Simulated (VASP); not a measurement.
Input of a VASP 6.6.1 run:

INCAR

```
  PREC = Accurate
  ENCUT = 500
  EDIFF = 1E-6
  ISMEAR = 0
  SIGMA = 0.15
  LREAL = F
  LASPH = T
  NELM = 120
  ALGO = Normal
  ISIF = 2
  LWAVE = F
  LCHARG = F
  GGA = PE
  NBANDS = 26
  GGA_COMPAT = F
```

File KPOINTS:

```
regular mesh
0
Gamma
  3 3 2
```

The input POSCAR:

```
Rb2ZrH4
1.0
    7.0526622737      0.0000000000      0.0000000000
   -3.5263311368      6.1077846933      0.0000000000
    0.0000000000      0.0000000000      6.7806975922
Rb Zr H
2 1 4
Direct
    0.3333333333      0.6666666667      0.0000000000
    0.6666666667      0.3333333333      0.0000000000
    0.0000000000      0.0000000000      0.0000000000
    0.3333333333      0.6666666667      0.5553482808
    0.3333333333      0.6666666667      0.4446517192
    0.6666666667      0.3333333333      0.4446517192
    0.6666666667      0.3333333333      0.5553482808
```

Potentials or basis: VASP PAW PBE potentials, release 64 (Rb_sv, Zr_sv, H).

Run with:

```console
$ cat potpaw_PBE.64/Rb_sv/POTCAR potpaw_PBE.64/Zr_sv/POTCAR potpaw_PBE.64/H/POTCAR > POTCAR
$ mpirun -np 1 vasp_std > vasp.out
```

Problem. What does it give for the pressure?

Solution. 0.3 GPa.

Problem. Predict the band gap on the k mesh.

Solution. Zero (bands 17 and 18 overlap by 0.17 eV).

Stress tensor (GPa, compression positive):
```
0.23 0.00 0.00
0.00 0.23 0.00
0.00 0.00 0.50
```

Caveat: the k points lie up to 0.46 Å⁻¹ apart.

The PBE single point behind this (7 atoms in its input) took 73 s of wall time on one MPI rank of Intel Xeon 8481C. The host was shared, so the time is rough.
